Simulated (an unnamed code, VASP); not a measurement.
Two plane-wave programs on Al31ZnHO48

```
Al Zn O H
1.0
     4.80788    2.77583    8.74841
    -4.80788    2.77583    8.74841
     0.00000   -5.55167    8.74841
Al Zn O H
31 1 48 1
Direct
  0.32580 0.32853 0.32810
  0.07486 0.07534 0.07376
  0.17397 0.17584 0.18063
  0.33217 0.31589 0.84057
  0.42620 0.43003 0.93083
  0.07408 0.07496 0.57470
  0.17648 0.17315 0.67519
  0.32270 0.82609 0.32453
  0.42561 0.92950 0.42549
  0.07248 0.57510 0.07709
  0.17397 0.67901 0.17619
  0.32266 0.82588 0.82572
  0.42682 0.92673 0.92662
  0.06160 0.58904 0.56264
  0.16907 0.67903 0.68352
  0.82525 0.32515 0.32499
  0.92650 0.42664 0.42789
  0.57472 0.07522 0.07644
  0.67578 0.17905 0.17567
  0.82274 0.32568 0.82534
  0.92462 0.42868 0.92874
  0.57146 0.07814 0.57385
  0.67984 0.17468 0.67598
  0.82049 0.82705 0.32427
  0.92232 0.93233 0.42541
  0.57245 0.57593 0.07468
  0.67443 0.67964 0.17616
  0.82239 0.82536 0.82531
  0.92517 0.92788 0.92706
  0.57241 0.57417 0.57511
  0.67167 0.67887 0.67789
  0.44061 0.43271 0.42189
  0.22115 0.02642 0.37782
  0.47140 0.12713 0.27889
  0.02765 0.37570 0.22375
  0.37398 0.22182 0.03515
  0.12538 0.27811 0.47271
  0.27550 0.47456 0.12721
  0.22064 0.03023 0.87545
  0.47214 0.12498 0.78211
  0.03619 0.37848 0.71817
  0.37323 0.21322 0.53256
  0.12581 0.28020 0.97335
  0.27299 0.45362 0.64780
  0.20947 0.53392 0.37569
  0.47431 0.64298 0.26334
  0.02652 0.87790 0.22281
  0.37377 0.72460 0.02756
  0.12432 0.77517 0.47449
  0.27746 0.97488 0.12510
  0.22194 0.52900 0.87823
  0.47121 0.62667 0.77946
  0.02640 0.87716 0.72393
  0.37181 0.71506 0.53196
  0.12341 0.78062 0.97293
  0.27624 0.96856 0.62728
  0.72098 0.03141 0.37431
  0.97340 0.12612 0.27858
  0.52972 0.37803 0.21006
  0.87682 0.22465 0.02617
  0.64070 0.26415 0.47723
  0.77761 0.47266 0.12670
  0.72178 0.02946 0.87682
  0.97179 0.12728 0.77959
  0.52849 0.37425 0.72540
  0.87753 0.22247 0.53050
  0.62608 0.27897 0.97052
  0.77879 0.47353 0.62608
  0.72001 0.52848 0.37694
  0.96684 0.62836 0.27864
  0.52818 0.87821 0.22400
  0.87465 0.72278 0.02882
  0.62164 0.77926 0.47345
  0.77827 0.97441 0.12498
  0.72399 0.52989 0.87325
  0.97171 0.62675 0.77773
  0.52673 0.87714 0.72239
  0.86669 0.72894 0.52731
  0.62700 0.78083 0.96797
  0.78091 0.96828 0.62751
  0.21390 0.37954 0.68923
```

Alike in both runs: task single point; functional r2SCAN; k mesh 1 × 1 × 1; occupations fermi-dirac, width 0.01 eV; no spin polarisation.

```csv
,VASP,unnamed code
version,VASP 6.6.1,unnamed code
potentials or method,"VASP PAW PBE potentials, release 64 (Al, Zn, O, H)",plane-wave PAW DFT
plane-wave cutoff (eV),580,500
valence electrons in the cell,394,394
```

The unnamed code gave:

- gap on the k mesh at the Fermi level (eV): 6.05
- rms of the force components (eV/Å): 0.043

Problem. What did VASP give for the same quantities?

Solution. gap on the k mesh at the Fermi level (eV): 6.05; rms of the force components (eV/Å): 0.037.

VASP's potentials were made for PBE, not for r2SCAN.

Cost of the runs:

|  | VASP | unnamed code |
| --- | --- | --- |
| wall time | not given | 7.9 s |
| run on | 1 core | 8 threads |
| processor | virtual AMD Turin | Arm Neoverse V2 |
| launch command | `mpirun -np 1 vasp_gam > vasp.out` | `dft run input.yaml --threads 8 --pin off --max-ram 19783MiB --backend cpu --events-out ev --progress --plain --runs-dir out` |

Each run was timed once on a host shared with other jobs, which can slow it. A run may also have computed things that aren't shown. The unnamed code was a development build. These times show the scale of the cost.
